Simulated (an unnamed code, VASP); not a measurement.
**One calculation of KF, two programs**

The input INCAR:

```
PREC = Accurate ; ENCUT = 600
EDIFF = 1E-7 ; ISMEAR = 0
SIGMA = 0.02 ; LREAL = F
LASPH = T ; NELM = 100
ALGO = Normal ; ISIF = 3
LWAVE = F ; LCHARG = F
GGA = PE ; IBRION = 2
NSW = 100 ; EDIFFG = -0.01
```

KPOINTS

```
regular mesh
0
Gamma
  6 6 2
```

The input POSCAR:

```
KF
1.0
    3.7972433868      0.0000000000      0.0000000000
   -1.8986216934      3.2885092373      0.0000000000
    0.0000000000      0.0000000000     12.8625084732
K F
4 4
Direct
    0.3333333333      0.6666666667      0.2500000000
    0.6666666667      0.3333333333      0.7500000000
    0.0000000000      0.0000000000      0.0000000000
    0.0000000000      0.0000000000      0.5000000000
    0.3333333333      0.6666666667      0.6231661058
    0.6666666667      0.3333333333      0.1231661058
    0.3333333333      0.6666666667      0.8768338942
    0.6666666667      0.3333333333      0.3768338942
```

Input for the unnamed code:

```yaml
crystal:
  lattice:
    - [3.7972433868, 0.0, 0.0]
    - [-1.8986216934, 3.2885092373, 0.0]
    - [0.0, 0.0, 12.8625084732]
  atoms:
    - { symbol: K, position: [0.3333333333, 0.6666666667, 0.25] }
    - { symbol: K, position: [0.6666666667, 0.3333333333, 0.75] }
    - { symbol: K, position: [0.0, 0.0, 0.0] }
    - { symbol: K, position: [0.0, 0.0, 0.5] }
    - { symbol: F, position: [0.3333333333, 0.6666666667, 0.6231661058] }
    - { symbol: F, position: [0.6666666667, 0.3333333333, 0.1231661058] }
    - { symbol: F, position: [0.3333333333, 0.6666666667, 0.8768338942] }
    - { symbol: F, position: [0.6666666667, 0.3333333333, 0.3768338942] }
basis:
  ecutwfc: 420
kpoints:
  mp_grid: { grid: [6, 6, 2] }
hamiltonian:
  xc: pbe
scf:
  occupations: { method: gaussian, width: 0.02 }
output:
  forces: true
  stress: true
  eigenvalues: true
relax:
  adjacent_minimum: "off"
  f_tol: 0.01
  max_steps: 80
  cell: { stress_tol: 0.05 }
```

Change from the starting cell: species swapped into the ScTe type (P6_3/mmc, No. 194).

Alike in both runs: task relaxation of cell and atoms; functional PBE; k mesh 6 × 6 × 2; occupations gaussian, width 0.02 eV; no spin polarisation.

|  | VASP | unnamed code |
| --- | --- | --- |
| version | VASP 6.6.1 | unnamed code |
| potentials or method | VASP PAW PBE potentials, release 64 (K_sv, F) | scalar-relativistic, plane waves, PAW |
| plane-wave cutoff (eV) | 600 | 420 |
| valence electrons in the cell | 64 | 64 |

|  | VASP | unnamed code | unnamed code less VASP |
| --- | --- | --- | --- |
| gap on the k mesh at the Fermi level, each at its own relaxed structure (eV) | 5.73 | 5.74 | +0.004 |
| relaxed volume (Å³/atom) | 19.87 | 19.92 | +0.043 |
| relaxed length of the cell vector where the two differ most in proportion (Å) | 12.831 | 12.857 | +0.0260 |

Time and hardware:

- unnamed code: 17 s of wall time on 1 thread of an Arm Neoverse V2, started by `dft run input.yaml --threads 1 --pin off --max-ram 2560MiB --backend cpu --events-out ev --progress --plain --runs-dir out`.

Each time is that of a single run on a shared host, so it is rough. The unnamed code's time covers its whole relaxation, of 4 steps. The unnamed code was a development build. These times show the scale of the cost.
